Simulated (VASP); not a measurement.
The system is Mg2BeS3.

```
Mg Be S
1.0
     2.51556    1.45236    6.01403
    -2.51556    1.45236    6.01403
     0.00000   -2.90472    6.01403
Mg Be S
2 1 3
Direct
  0.69669 0.69669 0.69669
  0.30331 0.30331 0.30331
  0.00000 0.00000 0.00000
  0.00000 0.00000 0.50000
  0.50000 0.00000 0.00000
  0.00000 0.50000 0.00000
```

The cell was generated, and may not be a known phase.

```yaml
Program: VASP 6.6.1
Task: relaxation of cell and atoms
Functional: PBE
Potentials_or_basis: VASP PAW PBE potentials, release 64 (Mg, Be, S)
Cutoff: 600 eV
k_mesh: 3 × 3 × 3
Occupations: gaussian, width 0.15 eV
Spin: no spin polarisation
```

At the start: pressure -1.4 GPa; volume 21.97 Å³/atom.

Where does the relaxation end?

Over 10 steps the energy falls by 35.6 meV/atom and the volume is 21.95 Å³/atom (-0.1 %); space group R-3m (No. 166, to 0.1 Å) before and after.

Step by step:
```tsv
step	energy change (eV)	largest force (eV/Å)	pressure (GPa)	volume (Å³)
1	0.0000	0.7067	-1.38	131.83
2	-0.0770	0.5982	-0.16	128.24
3	-0.1107	0.3735	1.71	123.78
4	-0.1605	0.2150	1.21	125.94
5	-0.1850	0.0354	0.88	128.29
6	-0.1861	0.0452	0.80	129.12
7	-0.1949	0.1248	-0.39	132.29
8	-0.1953	0.0966	-0.18	131.71
9	-0.2005	0.0894	-0.13	131.72
10	-0.2136	0.0453	0.07	131.68
```

Final structure:
```xyz
6
Lattice="2.5348 1.4635 5.9158 -2.5348 1.4635 5.9158 0.0000 -2.9270 5.9158" Properties=species:S:1:pos:R:3 pbc="T T T"
Mg    0.0000    0.0000   12.5891
Mg    0.0000    0.0000    5.1584
Be    0.0000    0.0000    0.0000
S     0.0000   -1.4635    2.9579
S     1.2674    0.7317    2.9579
S    -1.2674    0.7317    2.9579
```

Caveat: the k points lie up to 0.49 Å⁻¹ apart in the final cell, too coarse for converged energies and pressures of a metal; the relaxation stopped at a loose force limit of 0.08 eV/Å, so its end isn't a converged minimum.

The PBE cell relaxation behind this (6 atoms in its input) took 5.9 min of wall time on one MPI rank of Intel Xeon (Emerald Rapids). Command: `mpirun -np 1 vasp_std > vasp.out`. The host was shared with other jobs, which can slow a run.
